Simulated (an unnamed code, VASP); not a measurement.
## Ta in VASP and in the unnamed code

```
CELL_PARAMETERS angstrom
-1.58936 1.58936 1.65128
1.58936 -1.58936 1.65128
1.71320 1.71320 -1.65128
ATOMIC_POSITIONS crystal
Ta 0.00000 0.00000 0.00000
```

Change from the starting cell: strain +0.0750 x Voigt [0, 0, 0, 0, 0, 1], atoms carried along.

Alike in both runs: task single point; functional PBEsol; k mesh 20 × 20 × 20; occupations gaussian, width 0.15 eV; no spin polarisation.

|  | VASP | unnamed code |
| --- | --- | --- |
| version | VASP 6.6.1 | unnamed code |
| potentials or method | VASP PAW PBE potentials, release 64 (Ta_pv) | scalar-relativistic, plane waves, PAW |
| plane-wave cutoff (eV) | 520 | 420 |
| valence electrons in the cell | 11 | 13 |

|  | VASP | unnamed code | unnamed code less VASP |
| --- | --- | --- | --- |
| gap on the k mesh at the Fermi level (eV) | none | none | - |
| pressure (GPa) | -3.0 | -3.2 | -0.15 |
| traceless stress, the component that is largest in VASP (GPa) | -4.98 | -4.96 | +0.022 |

VASP's potentials were made for PBE, not for PBEsol. A gap of «none» marks a metal or a gap that the smearing closes. VASP's potentials hold 11 valence electrons a cell and the unnamed code's 13, so a difference there can come from the potentials and not from the codes.

Neither program's run includes spin-orbit coupling.

Run times:

- unnamed code: 28 s of wall time on 1 thread of an Intel Xeon at 2.5 GHz (Skylake/Cascade Lake), started by `dft run input.yaml --threads 1 --pin off --max-ram 2560MiB --backend cpu --events-out ev --progress --plain --runs-dir out`.

Each time is that of a single run on a host shared with other jobs, which can slow it. A run may also have computed things that aren't shown. The unnamed code was a development build.
